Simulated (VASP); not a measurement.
Crystal: NaCl.

```
CELL_PARAMETERS angstrom
0.00000 2.83073 2.79361
2.83073 0.00000 2.79361
2.83073 2.83073 0.00000
ATOMIC_POSITIONS crystal
Na 0.00000 0.00000 0.00000
Cl 0.50000 0.50000 0.50000
```

This cell differs from its parent crystal: epitaxial xy strain +1.0%.

Base run:

| Quantity | Value |
| --- | --- |
| Program | VASP 6.6.1 |
| Functional | PBE |
| Potentials or basis | VASP PAW PBE potentials, release 64 (Na_pv, Cl) |
| Cutoff | 520 eV |
| k mesh | 8 × 8 × 8 |
| Occupations | fermi-dirac, width 0.02 eV |
| Spin | no spin polarisation |

Its results: band gap on the k mesh 5.11 eV; pressure 0.8 GPa.

Q: The run is repeated on the same cell with these changes: functional from PBE to r2SCAN; occupations from fermi-dirac, width 0.02 eV to gaussian, width 0.01 eV. What comes out?

A: Band gap on the k mesh 5.93 eV; pressure -0.6 GPa.

Caveats: the PAW data sets were made with another functional, which shifts forces and pressure a little (at least some runs).

A k mesh can miss the band edges.

Wall time of the runs with 2 atoms in the input: PBE single point, 18 s; r2SCAN single point, 80 s. They ran on one MPI rank of AMD EPYC 9R45 (Zen 5). Launch command: `mpirun -np 1 vasp_std > vasp.out`. The times give a sense of scale, and aren't a controlled comparison. The hosts were shared with other jobs.
